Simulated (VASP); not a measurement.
Li2GeN, 4 atoms in the cell. The structure is tetragonal, space group P4/mmm (No. 123). The conventional cell has a = 2.556 Å, b = 2.556 Å, c = 7.510 Å, α = 90.00°, β = 90.00°, γ = 90.00°. Li (site symmetry 4mm) has 4 N at 2.12 Å and 5 Li at 2.23 to 2.56 Å within 2.8 Å. Within 3.4 Å of Ge (site symmetry 4/mmm) lie 4 Ge at 2.56 Å and 8 Li at 3.20 Å. Within 2.8 Å of N (site symmetry 4/mmm) lie 8 Li at 2.12 Å and 4 N at 2.56 Å. The cell was generated, and may not be a known phase.

```yaml
Program: VASP 6.6.1
Task: single point
Functional: PBE
Potentials_or_basis: VASP PAW PBE potentials, release 64 (Li_sv, Ge_d, N)
Cutoff: 750 eV
k_mesh: 8 × 8 × 3
Occupations: gaussian, width 0.2 eV
Spin: no spin polarisation
Dipole_correction: no
Further_INCAR_settings: ALGO = Normal; EDIFF = 1e-06; NBANDS = 20
```

Potentials or basis: VASP PAW PBE potentials, release 64 (Li_sv, Ge_d, N).

The run is started by

```sh
$ cat potpaw_PBE.64/Li_sv/POTCAR potpaw_PBE.64/Ge_d/POTCAR potpaw_PBE.64/N/POTCAR > POTCAR
$ mpirun -np 1 vasp_std > vasp.out
```

Hardware: 1 thread of Intel(R) Xeon(R) Processor (Emerald Rapids), on a shared host.

How long does it take, and how much memory?

Wall time 58 s on 1 thread of Intel(R) Xeon(R) Processor (Emerald Rapids), with other jobs on the host, peak memory 0.22 GiB. Counts: scf iterations 24, k points 30.
